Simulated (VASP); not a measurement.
Here is a VASP 6.6.1 calculation.

INCAR

```
  PREC = Accurate
  ENCUT = 520
  EDIFF = 1E-7
  ISMEAR = -1
  SIGMA = 0.1
  LREAL = F
  LASPH = T
  NELM = 60
  ALGO = Normal
  ISIF = 2
  LWAVE = F
  LCHARG = F
  GGA = PS
  NBANDS = 52
```

Contents of KPOINTS:

```
Automatic mesh
0
Gamma
  8 8 8
```

The input POSCAR:

```
Sr2VWO6
1.0
    0.0000000000      3.9341917700      3.9341917700
    3.9341917700      0.0000000000      3.9341917700
    3.9341917700      3.9341917700      0.0000000000
V W O Sr
1 1 6 2
Direct
    0.5000000000      0.5000000000      0.5000000000
    0.0000000000      0.0000000000      0.0000000000
    0.7495125914      0.2504874086      0.2504874086
    0.2504874086      0.7495125914      0.2504874086
    0.2504874086      0.7495125914      0.7495125914
    0.7495125914      0.2504874086      0.7495125914
    0.2504874086      0.2504874086      0.7495125914
    0.7495125914      0.7495125914      0.2504874086
    0.2500000000      0.2500000000      0.2500000000
    0.7500000000      0.7500000000      0.7500000000
```

Potentials or basis: VASP PAW PBE potentials, release 64 (V_sv, W_sv, O, Sr_sv).

Command:

```console
$ cat potpaw_PBE.64/V_sv/POTCAR potpaw_PBE.64/W_sv/POTCAR potpaw_PBE.64/O/POTCAR potpaw_PBE.64/Sr_sv/POTCAR > POTCAR
$ mpirun -np 1 vasp_std > vasp.out
```

**Question.** Estimate the band gap on the k mesh.

**Answer.** Zero (an odd number of electrons rules out a gap without spin polarisation).

**Question.** What does it give for the pressure?

**Answer.** -4.8 GPa.

**Question.** What does it give for the largest force?

**Answer.** 0.111 eV/Å.

Forces in eV/Å, atoms in the order of the input:
```
V    0.000  0.000  0.000
W    0.000  0.000  0.000
O    0.111  0.000  0.000
O    0.000  0.111  0.000
O   -0.111  0.000  0.000
O    0.000 -0.111  0.000
O    0.000  0.000  0.111
O    0.000  0.000 -0.111
Sr   0.000  0.000  0.000
Sr   0.000  0.000  0.000
```

Caveat: the cell stands under tension; the PAW data sets were made with another functional, which shifts forces and pressure a little; spin-orbit coupling is left out, which moves the levels of the heavy elements; an odd number of electrons without spin polarisation forces a metal; a magnetic or distorted state may lie lower; the run has no spin polarisation; semilocal functionals often make such compounds metallic where correlation or magnetic order opens a gap, which also shifts bond lengths. With open d or f shells a metallic result of PBEsol can be an artefact of self-interaction; +U or a hybrid may open a gap.

Timing: the PBEsol single point behind this (10 atoms in its input) took 3.2 min of wall time on one MPI rank of AMD EPYC 7R13 (Zen 3). The host was shared, so the time is rough.
